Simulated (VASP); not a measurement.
Input of a VASP 6.6.1 run:

File INCAR:

```
SYSTEM = BiSbP2
PREC     = Accurate       ! precision mode
ENCUT    = 520            ! plane-wave cutoff, eV
EDIFF    = 1E-7           ! SCF threshold, eV
ISMEAR   = 0              ! smearing method
SIGMA    = 0.1            ! smearing width, eV
LREAL    = .FALSE.        ! projectors in reciprocal space
LASPH    = .TRUE.         ! aspherical terms in the spheres
NELM     = 100            ! most SCF steps
ALGO     = Normal         ! electronic algorithm
ISIF     = 2              ! what is computed and relaxed
LWAVE    = .FALSE.        ! write WAVECAR
LCHARG   = .FALSE.        ! write CHGCAR
GGA      = PE             ! functional
NBANDS   = 40             ! bands
```

Contents of KPOINTS:

```
Automatic mesh
0
G
  6 4 2
  0 0 0
```

POSCAR

```
BiSbP2
1.0
    3.2143211321      0.0000000000      0.0000000000
   -0.2912356288      6.4372099601      0.0000000000
   -1.4106701553     -2.8825929869     11.1831453958
Sb Bi P
2 2 4
Direct
    0.0133518360      0.2542123574      0.9994324464
    0.9866481640      0.7457876426      0.0005675536
    0.6904768896      0.7576467588      0.5089944007
    0.3095231104      0.2423532412      0.4910055993
    0.0979449495      0.8555534726      0.2336990646
    0.5898489390      0.6380883978      0.2638417147
    0.4101510610      0.3619116022      0.7361582853
    0.9020550505      0.1444465274      0.7663009354
```

Potentials or basis: VASP PAW PBE potentials, release 64 (Sb, Bi_d, P).

Run with:

```console
$ cat potpaw_PBE.64/Sb/POTCAR potpaw_PBE.64/Bi_d/POTCAR potpaw_PBE.64/P/POTCAR > POTCAR
$ mpirun -np 1 vasp_std > vasp.out
```

Predict the band gap on the k mesh.

zero (bands 30 and 31 overlap by 3.21 eV).

What does it give for the largest force?

0.214 eV/Å.

Stress tensor (GPa, compression positive):
```
 0.05  0.04  0.23
 0.04 -0.22  0.03
 0.23  0.03 -0.01
```

Caveat: spin-orbit coupling is left out, which moves the levels of the heavy elements.

Run time: the PBE single point behind this (8 atoms in its input) needed 11 min on one MPI rank of Intel Xeon 8259CL. The host was shared, so the time is rough.
